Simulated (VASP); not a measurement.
# SiC8 in VASP: single point with PBE+D3(BJ)

Aim: the single point of SiC8 with PBE+D3(BJ).

Everything below comes from runs of VASP 6.6.1. Logs are shortened: lines on timing, memory, paths and dates and some standing lists are left out, and cuts for length are marked.

### 1 The cell of the first run

The cell holds a slab with vacuum, 9 atoms: a = 4.931 Å, b = 4.931 Å, c = 17.300 Å, α = 90.00°, β = 90.00°, γ = 120.00°.

### 2 Single point, PBE+D3(BJ), collinear spin

Input file INCAR:

```
SYSTEM = SiC8
PREC = Accurate
ENCUT = 520
EDIFF = 1E-6
ISMEAR = 0
SIGMA = 0.1
LREAL = .FALSE.
LASPH = .TRUE.
NELM = 150
ALGO = Normal
ISIF = 2
LWAVE = .FALSE.
LCHARG = .TRUE.
ISPIN = 2
MAGMOM = 0 0 0 0 0 0 0 0 2
LORBIT = 11
LDIPOL = .TRUE.
IDIPOL = 3
DIPOL = 0.5 0.5 0.252
GGA = PE
IVDW = 12
LELF = .TRUE.
LVHAR = .TRUE.
LVACPOTAV = .TRUE.
NBANDS = 32
```

Input file KPOINTS:

```
regular mesh
0
G
  6 6 1
  0 0 0
```

Input file POSCAR:

```
SiC8
1.0
    4.9313354216      0.0000000001      0.0000000000
   -2.4656677109      4.2706617497      0.0000000000
    0.0000000000      0.0000000000     17.3000330561
C Si
8 1
Direct
    0.3333333333      0.1666666667      0.2312153418
    0.3333333333      0.6666666667      0.2312153418
    0.8333333333      0.1666666667      0.2312153418
    0.8333333333      0.6666666667      0.2312153418
    0.1666666667      0.3333333333      0.2312134310
    0.1666666667      0.8333333333      0.2312134310
    0.6666666667      0.3333333333      0.2312134310
    0.6666666667      0.8333333333      0.2312134310
    0.3333333333      0.1666666667      0.4219664224
```

Potentials or basis: VASP PAW PBE potentials, release 64 (C, Si).

Launch:

```
$ cat potpaw_PBE.64/C/POTCAR potpaw_PBE.64/Si/POTCAR > POTCAR
$ mpirun -np 1 vasp_std > vasp.out
```

OUTCAR:

```text
SYSTEM = SiC8
   PREC = Accurate
   ENCUT = 520
   EDIFF = 1E-6
   ISMEAR = 0
   LREAL = .FALSE.
   LASPH = .TRUE.
   NELM = 150
   ISIF = 2
   ISPIN = 2
   LORBIT = 11
   GGA = PE
   IVDW = 12
 IVDW          = 12

 ion  position               nearest neighbor table
   1  0.333  0.167  0.231-   5 1.42   7 1.42   6 1.42
   2  0.333  0.667  0.231-   6 1.42   8 1.42   5 1.42
   3  0.833  0.167  0.231-   7 1.42   5 1.42   8 1.42
   4  0.833  0.667  0.231-   8 1.42   6 1.42   7 1.42
   5  0.167  0.333  0.231-   1 1.42   3 1.42   2 1.42
   6  0.167  0.833  0.231-   2 1.42   4 1.42   1 1.42
   7  0.667  0.333  0.231-   3 1.42   1 1.42   4 1.42
   8  0.667  0.833  0.231-   4 1.42   2 1.42   3 1.42
   9  0.333  0.167  0.422-

  LATTYP: Found a hexagonal cell.
 ALAT       =     4.9313354216
 C/A-ratio  =     3.5081842092

  Lattice vectors:

 A1 = (   4.9313354216,   0.0000000001,   0.0000000000)
 A2 = (  -2.4656677109,   4.2706617497,   0.0000000000)
 A3 = (   0.0000000000,   0.0000000000,  17.3000330561)

Analysis of symmetry for initial positions (statically):
=====================================================================
 Subroutine PRICEL returns:
 Original cell was already a primitive cell.

 Routine SETGRP: Setting up the symmetry group for a
 hexagonal supercell.

 Subroutine GETGRP returns: Found  6 space group operations
 (whereof  2 operations were pure point group operations)
 out of a pool of 24 trial point group operations.

The static configuration has the point symmetry C_1h.
 The point group associated with its full space group is C_3v.

Analysis of symmetry for dynamics (positions and initial velocities):
=====================================================================
 Subroutine PRICEL returns:
 Original cell was already a primitive cell.

 Routine SETGRP: Setting up the symmetry group for a
 hexagonal supercell.

 Subroutine GETGRP returns: Found  6 space group operations
 (whereof  2 operations were pure point group operations)
 out of a pool of 24 trial point group operations.

The dynamic configuration has the point symmetry C_1h.
 The point group associated with its full space group is C_3v.

Analysis of structural, dynamic, and magnetic symmetry:
=====================================================================
 Subroutine PRICEL returns:
[... 154 lines left out ...]
  ---------------------------------------------------
  free energy    TOTEN  =       -74.90168134 eV

  energy without entropy =      -74.87230964  energy(sigma->0) =      -74.88699549

 E-fermi :  -1.9667     XC(G=0):  -3.5105

 val. band max:       -1.9706269198   @ k =   0.3333   0.3333   0.0000
 cond. band min:      -1.9485121495   @ k =   0.3333   0.1667   0.0000
 fundamental gap:      0.0221147703
 Fermi energy:        -1.9666695960

 spin component 1

 k-point     1 :       0.0000    0.0000    0.0000
  band No.  band energies     occupation
      1     -21.5091      1.00000
      2     -16.2760      1.00000
      3     -16.2603      1.00000
      4     -16.2603      1.00000
      5     -15.2250      1.00000
      6     -15.2250      1.00000
[... 220 lines left out ...]
     29       4.4014      0.00000
     30       4.6949      0.00000
 Fermi energy:        -1.9666695960

 spin component 2

 k-point     1 :       0.0000    0.0000    0.0000
  band No.  band energies     occupation
      1     -21.5069      1.00000
      2     -16.2759      1.00000
      3     -16.2567      1.00000
      4     -16.2567      1.00000
      5     -15.2228      1.00000
      6     -15.2228      1.00000
[... 220 lines left out ...]
     29       4.6580      0.00000
     30       5.3010      0.00000
 [bands above 30 left out]

------------------------ aborting loop because EDIFF is reached ----------------------------------------

 Edisp (eV)   -0.97386

 E8    (eV) :    -0.3146

  FORCE on cell =-STRESS in cart. coord.  units (eV):
  Direction    XX          YY          ZZ          XY          YZ          ZX
  --------------------------------------------------------------------------------------
  -------------------------------------------------------------------------------------
  Total      -0.42818    -0.42818    -0.20475     0.00000    -0.00000     0.00000
  in kB      -1.88291    -1.88291    -0.90036     0.00000    -0.00000     0.00000
  external pressure =       -1.56 kB  Pullay stress =        0.00 kB

 VOLUME and BASIS-vectors are now :
 -----------------------------------------------------------------------------
  energy-cutoff  :      520.00
  volume of cell :      364.34
      direct lattice vectors                 reciprocal lattice vectors
     4.931335422  0.000000000  0.000000000     0.202784827  0.117077874  0.000000000
    -2.465667711  4.270661750  0.000000000    -0.000000000  0.234155749  0.000000000
     0.000000000  0.000000000 17.300033056     0.000000000  0.000000000  0.057803358

 POSITION                                       TOTAL-FORCE (eV/Angst)
 -----------------------------------------------------------------------------------
      1.23283      0.71178      4.00003        -0.000000     -0.000000      0.102022
     -0.00000      2.84711      4.00003        -0.002290     -0.001322     -0.012763
      3.69850      0.71178      4.00003        -0.000000      0.002644     -0.012763
      2.46567      2.84711      4.00003         0.002290     -0.001322     -0.012763
      0.00000      1.42355      4.00000        -0.087726      0.050649     -0.016579
     -1.23283      3.55888      4.00000         0.000000     -0.101297     -0.016579
      2.46567      1.42355      4.00000         0.087726      0.050649     -0.016579
      1.23283      3.55888      4.00000        -0.000000     -0.000000      0.031459
      1.23283      0.71178      7.30003        -0.000000     -0.000000     -0.045456
 -----------------------------------------------------------------------------------
    total drift:                               -0.000000      0.000000      0.000268

  FREE ENERGIE OF THE ION-ELECTRON SYSTEM (eV)
  ---------------------------------------------------
  free  energy   TOTEN  =       -75.8755415687 eV

  energy  without entropy=      -75.8461698756  energy(sigma->0) =      -75.86085572

 vacuum level on the upper side and lower side of the slab         2.563         2.290

 total charge

# of ion       s       p       d       tot
------------------------------------------
    1        0.864   1.784   0.000   2.648
    2        0.863   1.787   0.000   2.650
    3        0.863   1.787   0.000   2.650
    4        0.863   1.787   0.000   2.650
    5        0.863   1.786   0.000   2.649
    6        0.863   1.786   0.000   2.649
    7        0.863   1.786   0.000   2.649
    8        0.863   1.786   0.000   2.649
    9        0.953   0.549   0.000   1.502
--------------------------------------------------
tot          7.857  14.839   0.000  22.696

 magnetization (x)

# of ion       s       p       d       tot
------------------------------------------
    1        0.000  -0.004   0.000  -0.004
    2        0.000   0.000   0.000   0.000
    3        0.000   0.000   0.000   0.000
    4        0.000   0.000   0.000   0.000
    5        0.001   0.002   0.000   0.003
    6        0.001   0.002   0.000   0.003
    7        0.001   0.002   0.000   0.003
    8        0.000   0.002   0.000   0.002
    9        0.007   0.541   0.000   0.548
--------------------------------------------------
tot          0.010   0.545   0.000   0.554
```

OSZICAR:

```text
N       E                     dE             d eps       ncg     rms          rms(c)
DAV:   1     0.260421728334E+03    0.26042E+03   -0.13382E+04   904   0.853E+02
DAV:   2    -0.377638872370E+02   -0.29819E+03   -0.27348E+03  1336   0.198E+02
[... 22 lines left out ...]
DAV:  25    -0.749016513401E+02   -0.27994E-04   -0.16370E-06   848   0.390E-03    0.882E-04
DAV:  26    -0.749016660469E+02   -0.14707E-04   -0.74142E-07   848   0.267E-03    0.939E-04
DAV:  27    -0.749016747501E+02   -0.87031E-05   -0.34489E-07   792   0.174E-03    0.469E-04
DAV:  28    -0.749016796446E+02   -0.48945E-05   -0.17974E-07   768   0.102E-03    0.282E-04
DAV:  29    -0.749016809404E+02   -0.12958E-05   -0.67857E-08   752   0.566E-04    0.198E-04
DAV:  30    -0.749016813373E+02   -0.39697E-06   -0.94643E-09   776   0.282E-04
   1 F= -.75875542E+02 E0= -.75860856E+02  d E =-.293717E-01  mag=     1.9426
```

Run time: 6.3 min. Hardware: 1 thread of Intel Xeon Platinum 8259CL at 2.50GHz (Skylake/Cascade Lake), shared host; peak memory 0.72 GiB.

Results:

```
Free energy                                           : -75.8755 eV
Largest force                                         : 0.103 eV/Å
Net moment                                            : 1.94 μB per cell
Site moments                                          : C -0.00, +0.00 (each value once); Si +0.55 μB
Valence electrons inside the program's atomic spheres : C 2.65; Si 1.50
Dispersion energy per atom                            : -0.108 eV
```

Forces on the atoms (eV/Å):
```
C    0.000  0.000  0.102
C   -0.002 -0.001 -0.013
C    0.000  0.003 -0.013
C    0.002 -0.001 -0.013
C   -0.088  0.051 -0.017
C    0.000 -0.101 -0.017
C    0.088  0.051 -0.017
C    0.000  0.000  0.031
Si   0.000  0.000 -0.045
```

Levels at points of the mesh, in eV from the Fermi level:
Spin up:
| k point | band 16 | band 17 | band 18 | band 19 | band 20 | band 21 | band 22 | band 23 |
| --- | --- | --- | --- | --- | --- | --- | --- | --- |
| (0.00, 0.00, 0.00) | -2.39 | -2.39 | -0.31 | 0.33 | 0.33 | 1.66 | 1.71 | 1.71 |
| (0.50, 0.00, 0.00) | -2.81 | -2.79 | -0.91 | 0.02 | 0.13 | 2.78 | 2.79 | 4.88 |
Spin down:
```tsv
k point	band 14	band 15	band 16	band 17	band 18	band 19	band 20	band 21
(0.00, 0.00, 0.00)	-3.06	-2.43	-2.38	-2.38	1.07	1.47	1.47	1.70
(0.50, 0.00, 0.00)	-5.08	-5.06	-2.79	-2.78	0.49	1.58	1.72	2.79
```

Caveat: a moment this small can come from the mesh or the smearing.
